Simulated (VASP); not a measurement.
# Pt (Fm-3m) in VASP: notebook, part 2 of 3

VASP 6.6.1.

## 3. Single point, r2SCAN

The input, POSCAR:

```
Pt
1.0
    0.0000000000      1.9704472315      1.9704472315
    1.9704472315      0.0000000000      1.9704472315
    1.9704472315      1.9704472315      0.0000000000
Pt
1
Direct
    0.0000000000      0.0000000000      0.0000000000
```

The input, INCAR.step1:

```
PREC = Accurate ; ENCUT = 550
ISMEAR = -1 ; SIGMA = 0.1
LREAL = False ; LASPH = True
NELM = 120 ; NBANDS = 11
GGA = PE ; ALGO = Normal
EDIFF = 1E-5 ; LWAVE = True
LCHARG = False ; GGA_COMPAT = False
```

The input, INCAR.step2:

```
PREC = Accurate ; ENCUT = 550
EDIFF = 1E-6 ; ISMEAR = -1
SIGMA = 0.1 ; LREAL = False
LASPH = True ; NELM = 120
ALGO = Normal ; ISIF = 2
LWAVE = False ; LCHARG = False
METAGGA = R2SCAN ; LMIXTAU = True
NBANDS = 11 ; ISTART = 1
GGA_COMPAT = False
```

The input, KPOINTS:

```
regular mesh
0
Gamma
  14 14 14
```

Potentials or basis: VASP PAW PBE potentials, release 64 (Pt).

The run is started by

```sh
cat potpaw_PBE.64/Pt/POTCAR > POTCAR
cp INCAR.step1 INCAR
mpirun -np 1 vasp_std > vasp.out
cp INCAR.step2 INCAR
mpirun -np 1 vasp_std > vasp.out
```

OUTCAR:

```text
PREC = Accurate
   ENCUT = 550
   EDIFF = 1E-6
   ISMEAR = -1
   LREAL = False
   LASPH = True
   NELM = 120
   ISIF = 2
   METAGGA = R2SCAN
   ISTART = 1

 ion  position               nearest neighbor table
   1  0.000  0.000  0.000-

  LATTYP: Found a face centered cubic cell.
 ALAT       =     3.9408944630

  Lattice vectors:

 A1 = (   0.0000000000,   1.9704472315,   1.9704472315)
 A2 = (   1.9704472315,   0.0000000000,   1.9704472315)
 A3 = (   1.9704472315,   1.9704472315,   0.0000000000)

Analysis of symmetry for initial positions (statically):
=====================================================================
 Subroutine PRICEL returns:
 Original cell was already a primitive cell.

 Routine SETGRP: Setting up the symmetry group for a
 face centered cubic supercell.

 Subroutine GETGRP returns: Found 48 space group operations
 (whereof 48 operations were pure point group operations)
 out of a pool of 48 trial point group operations.

The static configuration has the point symmetry O_h .

Analysis of symmetry for dynamics (positions and initial velocities):
=====================================================================
 Subroutine PRICEL returns:
 Original cell was already a primitive cell.

 Routine SETGRP: Setting up the symmetry group for a
 face centered cubic supercell.

 Subroutine GETGRP returns: Found 48 space group operations
 (whereof 48 operations were pure point group operations)
 out of a pool of 48 trial point group operations.

The dynamic configuration has the point symmetry O_h .

 Subroutine INISYM returns: Found 48 space group operations
 (whereof 48 operations are pure point group operations),
 and found     1 'primitive' translations

----------------------------------------------------------------------------------------

                                     Primitive cell

  volume of cell :      15.3012

  direct lattice vectors                    reciprocal lattice vectors
     0.000000000  1.970447231  1.970447231    -0.253749500  0.253749500  0.253749500
     1.970447231  0.000000000  1.970447231     0.253749500 -0.253749500  0.253749500
     1.970447231  1.970447231  0.000000000     0.253749500  0.253749500 -0.253749500

  length of vectors
     2.786633199  2.786633199  2.786633199     0.439507027  0.439507027  0.439507027

  position of ions in fractional coordinates (direct lattice)
     0.000000000  0.000000000  0.000000000

  ion indices of the primitive-cell ions
   primitive index   ion index
                 1           1

----------------------------------------------------------------------------------------

 KPOINTS: regular mesh

Automatic generation of k-mesh.
 Grid dimensions read from file:
 generate k-points for:   14   14   14

 Generating k-lattice:

  Cartesian coordinates                     Fractional coordinates (reciprocal lattice)
    -0.018124964  0.018124964  0.018124964     0.071428571  0.000000000  0.000000000
     0.018124964 -0.018124964  0.018124964     0.000000000  0.071428571  0.000000000
     0.018124964  0.018124964 -0.018124964     0.000000000  0.000000000  0.071428571

  Length of vectors
     0.031393359  0.031393359  0.031393359

  Shift w.r.t. Gamma in fractional coordinates (k-lattice)
     0.000000000  0.000000000  0.000000000

 Subroutine IBZKPT returns following result:
 ===========================================

 Found    104 irreducible k-points:

 Following reciprocal coordinates:
            Coordinates               Weight
  0.000000  0.000000  0.000000      1.000000
  0.071429  0.000000  0.000000      8.000000
  0.142857  0.000000  0.000000      8.000000
  0.214286  0.000000  0.000000      8.000000
  0.285714  0.000000  0.000000      8.000000
  0.357143  0.000000  0.000000      8.000000
[... 16 lines left out ...]
  0.214286  0.142857  0.000000     24.000000
  0.285714  0.142857  0.000000     24.000000
 [... further k-points ...]
   k-points           NKPTS =    104   k-points in BZ     NKDIM =    104   number of bands    NBANDS=     11
   number of dos      NEDOS =    301   number of ions     NIONS =      1
   total plane-waves  NPLWV =  13824
   dimension x,y,z NGX =    24 NGY =   24 NGZ =   24
   dimension x,y,z NGXF=    48 NGYF=   48 NGZF=   48
   ions per type =               1
   NGX,Y,Z   is equivalent  to a cutoff of  14.32, 14.32, 14.32 a.u.
   NGXF,Y,Z  is equivalent  to a cutoff of  28.64, 28.64, 28.64 a.u.
 SYSTEM =  unknown system
   PREC   = accura    normal or accurate (medium, high low for compatibility)
   ISTART =      1    job   : 0-new  1-cont  2-samecut
   ICHARG =      0    charge: 1-file 2-atom 10-const
   ISPIN  =      1    spin polarized calculation?
   LNONCOLLINEAR =      F non collinear calculations
   LSORBIT =      F    spin-orbit coupling
   LASPH  =      T    aspherical Exc in radial PAW
   ENCUT  =  550.0 eV  40.42 Ry    6.36 a.u.   5.33  5.33  5.33*2*pi/ulx,y,z
   NELM   =    120;   NELMIN=  2; NELMDL=  0     # of ELM steps
   EDIFF  = 0.1E-05   stopping-criterion for ELM
   LREAL  =      F    real-space projection
   EDIFFG = 0.1E-04   stopping-criterion for IOM
   NSW    =      0    number of steps for IOM
   IBRION =     -1    ionic relax: 0-MD 1-quasi-New 2-CG
   NFREE  =      0    steps in history (QN), initial steepest desc. (CG)
   ISIF   =      2    stress and relaxation
   ISYM   =      2    0-nonsym 1-usesym 2-fastsym
   POTIM  = 0.5000    time-step for ionic-motion
   TEBEG  =    0.0;   TEEND  =   0.0 temperature during run
   PSTRESS=    0.0 pullay stress
   NELECT =      10.0000    total number of electrons
   NUPDOWN=      -1.0000    fix difference up-down
   EMIN   =  10.00;   EMAX   =-10.00  energy-range for DOS
   EFERMI =   0.00;   METHOD = LEGACY
   ISMEAR =    -1;   SIGMA  =   0.10  broadening in eV -4-tet -1-fermi 0-gaus
   EFERMI_NEDOS =   21; number of points for ismear=-14 and -15
   IALGO  =     38    algorithm
   IMIX   =      4    mixing-type and parameters
     AMIX     =   0.40;   BMIX     =  1.00
     AMIX_MAG =   1.60;   BMIX_MAG =  1.00
  volume/ion in A,a.u.               =      15.30       103.26
  Fermi-wavevector in a.u.,A,eV,Ry     =   1.420692  2.684719 27.461545  2.018367
  Thomas-Fermi vector in A             =   2.541581
   LORBIT       =      0    0 simple, 1 ext, 2 COOP (PROOUT), +10 PAW based schemes
   METAGGA = R2SCAN    functional components
   LHFCALC =     F    Hartree Fock is set to
   AEXX    =    0.0000 exact exchange contribution
   IVDW    =     0    specifies the selected vdW correction
   LEPSILON=     F    determine dielectric tensor
   LRPA    =     F    only Hartree local field effects (RPA)
 non-spin polarized calculation
  energy-cutoff  :      550.00
  volume of cell :       15.30
 maximum number of plane-waves:       464
 NGX is ok and might be reduce to    24

 number of electron      10.0000001 magnetization

 Free energy of the ion-electron system (eV)
  ---------------------------------------------------
  ext. energy  EPLUGINS =         0.00000000
  ---------------------------------------------------
  free energy    TOTEN  =       -51.53451316 eV

  energy without entropy =      -51.48420045  energy(sigma->0) =      -51.50935680

 E-fermi :  10.7353     XC(G=0): -14.5326

 val. band max:       10.7172809818   @ k =  -0.3571   0.3571   0.1429
 cond. band min:      10.7621485117   @ k =   0.5000   0.0000   0.0000
 fundamental gap:      0.0448675300
 Fermi energy:        10.7353092444

 k-point     1 :       0.0000    0.0000    0.0000
  band No.  band energies     occupation
      1       0.4107      2.00000
      2       6.9139      2.00000
      3       6.9139      2.00000
      4       6.9139      2.00000
      5       9.0269      2.00000
      6       9.0269      2.00000
      7      26.2609      0.00000
      8      31.3469      0.00000
      9      31.3469      0.00000
     10      31.3469      0.00000
     11      37.1659      0.00000
[... 309 lines left out ...]
 k-point    24 :       0.2857    0.1429    0.0000
  band No.  band energies     occupation
      1       3.0093      2.00000
      2       5.8384      2.00000
      3       7.2394      2.00000
      4       7.8429      2.00000
      5       8.9859      2.00000
      6       9.8239      1.99978
      7      25.6665      0.00000
      8      28.9527      0.00000
      9      30.4040      0.00000
     10      31.9425      0.00000
     11      35.9443      0.00000

 [... further k-points ...]

------------------------ aborting loop because EDIFF is reached ----------------------------------------

  FORCE on cell =-STRESS in cart. coord.  units (eV):
  Direction    XX          YY          ZZ          XY          YZ          ZX
  --------------------------------------------------------------------------------------
  -------------------------------------------------------------------------------------
  Total        0.0737771      0.0737771      0.0737771     -0.0000000      0.0000000     -0.0000000
  in kB        7.7251620      7.7251620      7.7251620     -0.0000000      0.0000000     -0.0000000
  external PRESSURE =       7.7251620 kB  Pullay stress =       0.0000000 kB

 VOLUME and BASIS-vectors are now :
 -----------------------------------------------------------------------------
  energy-cutoff  :      550.00
  volume of cell :       15.30
      direct lattice vectors                 reciprocal lattice vectors
     0.000000000  1.970447231  1.970447231    -0.253749500  0.253749500  0.253749500
     1.970447231  0.000000000  1.970447231     0.253749500 -0.253749500  0.253749500
     1.970447231  1.970447231  0.000000000     0.253749500  0.253749500 -0.253749500

 POSITION                                       TOTAL-FORCE (eV/Angst)
 -----------------------------------------------------------------------------------
      0.00000      0.00000      0.00000        -0.000000      0.000000      0.000000
 -----------------------------------------------------------------------------------
    total drift:                                0.000000     -0.000000     -0.000000

  FREE ENERGIE OF THE ION-ELECTRON SYSTEM (eV)
  ---------------------------------------------------
  free  energy   TOTEN  =       -51.5345131613 eV

  energy  without entropy=      -51.4842004470  energy(sigma->0) =      -51.50935680
```

It took 42 s on 1 thread of Intel Xeon (Emerald Rapids), shared host; peak memory 0.16 GiB.

Results:

| Property | Result |
| --- | --- |
| Free energy | -51.5345 eV |
| Pressure | 0.8 GPa |
| Band gap on the k mesh | zero (bands 5 and 6 overlap by 2.33 eV) |

Caveat: the PAW data sets were made with another functional, which shifts forces and pressure a little; spin-orbit coupling is left out, which moves the levels of the heavy elements.

## 4. Single point, r2SCAN, collinear spin

The input, POSCAR:

```
Pt
1.0
    0.0000000000      1.9697586165      1.9697586165
    1.9697586165      0.0000000000      1.9697586165
    1.9697586165      1.9697586165      0.0000000000
Pt
1
Direct
    0.0000000000      0.0000000000      0.0000000000
```

The input, INCAR.step1:

```
PREC = Accurate
ENCUT = 550
ISMEAR = -1
SIGMA = 0.05
LREAL = F
LASPH = T
NELM = 200
ISPIN = 2
MAGMOM = 1
LMAXMIX = 4
NBANDS = 15
GGA = PE
ALGO = Normal
EDIFF = 1E-5
LWAVE = T
LCHARG = F
GGA_COMPAT = F
```

The input, INCAR.step2:

```
PREC = Accurate
ENCUT = 550
EDIFF = 1E-6
ISMEAR = -1
SIGMA = 0.05
LREAL = F
LASPH = T
NELM = 200
ALGO = Normal
ISIF = 2
LWAVE = F
LCHARG = T
ISPIN = 2
MAGMOM = 1
LORBIT = 11
LMAXMIX = 4
METAGGA = R2SCAN
LMIXTAU = T
LELF = T
LVHAR = T
NBANDS = 15
ISTART = 1
GGA_COMPAT = F
```

The input, KPOINTS:

```
Automatic mesh
0
Gamma
  22 22 22
```

The run is started by

```sh
cat potpaw_PBE.64/Pt/POTCAR > POTCAR
cp INCAR.step1 INCAR
mpirun -np 1 vasp_std > vasp.out
cp INCAR.step2 INCAR
mpirun -np 1 vasp_std > vasp.out
```

Wall time 18 min (1 thread of Oxide Virtual Turin-like, shared host); peak memory 0.22 GiB.

It converged, with:

```yaml
Free_energy: -51.5091 eV
Pressure: 0.9 GPa
Band_gap_on_the_k_mesh: zero (filled and empty bands overlap)
Net_moment: 0.00 μB per cell
Valence_electrons_inside_the_program's_atomic_spheres: Pt 9.26
```

Levels at points of the mesh, in eV from the Fermi level:
Spin up:
```tsv
k point	band 3	band 4	band 5	band 6	band 7	band 8
(0.00, 0.00, 0.00)	-3.82	-3.82	-1.70	-1.70	15.53	20.62
(0.50, 0.00, 0.00)	-3.92	-0.23	0.03	0.03	6.06	15.17
(0.50, 0.50, 0.00)	-0.05	0.52	0.52	1.99	9.21	11.99
```
Spin down:
```csv
k point,band 3,band 4,band 5,band 6,band 7,band 8
"(0.00, 0.00, 0.00)",-3.82,-3.82,-1.70,-1.70,15.53,20.62
"(0.50, 0.00, 0.00)",-3.91,-0.23,0.04,0.04,6.07,15.17
"(0.50, 0.50, 0.00)",-0.05,0.52,0.52,1.99,9.21,11.99
```

Caveat: the PAW data sets were made with another functional, which shifts forces and pressure a little; spin-orbit coupling is left out, which moves the levels of the heavy elements.

(Part 2 of 3 ends here.)

The gap in the log of VASP goes by the Fermi energy; the results here count the filled bands.